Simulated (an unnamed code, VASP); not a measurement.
## Sb: VASP beside the unnamed code

File POSCAR:

```
Sb
1.0
    3.3180000000      0.0000000000      0.0000000000
    0.0000000000      3.3180000000      0.0000000000
    0.0000000000      0.0000000000      3.0020000000
Sb
1
Direct
    0.0000000000      0.0000000000      0.0000000000
```

Contents of INCAR.step1:

```
ALGO     = Normal         # electronic algorithm
EDIFF    = 1E-4           # SCF threshold, eV
ENCUT    = 520            # plane-wave cutoff, eV
GGA      = PE             # functional
ISMEAR   = 0              # smearing method
LASPH    = True           # aspherical terms in the spheres
LCHARG   = False          # write CHGCAR
LREAL    = False          # projectors in reciprocal space
LWAVE    = True           # write WAVECAR
NBANDS   = 8              # bands
NELM     = 60             # most SCF steps
PREC     = Accurate       # precision mode
SIGMA    = 0.15           # smearing width, eV
```

Contents of INCAR.step2:

```
ALGO     = Normal         # electronic algorithm
EDIFF    = 1E-7           # SCF threshold, eV
ENCUT    = 520            # plane-wave cutoff, eV
ISIF     = 2              # what is computed and relaxed
ISMEAR   = 0              # smearing method
ISTART   = 1            
LASPH    = True           # aspherical terms in the spheres
LCHARG   = False          # write CHGCAR
LMIXTAU  = True         
LREAL    = False          # projectors in reciprocal space
LWAVE    = False          # write WAVECAR
METAGGA  = R2SCAN         # meta-GGA
NBANDS   = 8              # bands
NELM     = 60             # most SCF steps
PREC     = Accurate       # precision mode
SIGMA    = 0.15           # smearing width, eV
```

File KPOINTS:

```
k-points
0
Gamma
  16 16 16
```

Input for the unnamed code:

```yaml
crystal:
  lattice:
    - [3.318, 0.0, 0.0]
    - [0.0, 3.318, 0.0]
    - [0.0, 0.0, 3.002]
  atoms:
    - { symbol: Sb, position: [0.0, 0.0, 0.0] }
basis:
  ecutwfc: 500
kpoints:
  mp_grid: { grid: [16, 16, 16] }
hamiltonian:
  xc: r2scan
scf:
  occupations: { method: gaussian, width: 0.15 }
output:
  forces: true
  stress: true
  eigenvalues: true
```

Change from the starting cell: strain +0.050 along x and y, -0.050 along z, atoms carried along.

Alike in both runs: task single point; functional r2SCAN; k mesh 16 × 16 × 16; occupations gaussian, width 0.15 eV; no spin polarisation.

```csv
,VASP,unnamed code
version,VASP 6.6.1,unnamed code
potentials or method,"VASP PAW PBE potentials, release 64 (Sb)","scalar-relativistic, plane waves, PAW"
plane-wave cutoff (eV),520,500
valence electrons in the cell,5,15
```

The unnamed code gave:

| Quantity | Value |
| --- | --- |
| gap on the k mesh at the Fermi level (eV) | none |
| pressure (GPa) | -4.6 |
| traceless stress, the component that is largest in VASP (GPa) | 6.18 |

Estimate VASP's values.

gap on the k mesh at the Fermi level (eV): none; pressure (GPa): -4.6; traceless stress, the component that is largest in VASP (GPa): 6.21.

VASP's potentials were made for PBE, not for r2SCAN. A gap of «none» marks a metal or a gap that the smearing closes. VASP's potentials hold 5 valence electrons a cell and the unnamed code's 15, so a difference there can come from the potentials and not from the codes.

Neither program's run includes spin-orbit coupling.

Run times:

- unnamed code: 15 s of wall time on 1 thread of a virtual AMD Turin (Zen 5), started by `dft run input.yaml --threads 1 --pin off --max-ram 2560MiB --backend cpu --events-out ev --progress --plain --runs-dir out`.

Each time is that of a single run on a shared host, so it is rough. A run may also have computed things that aren't shown. The unnamed code was a development build.
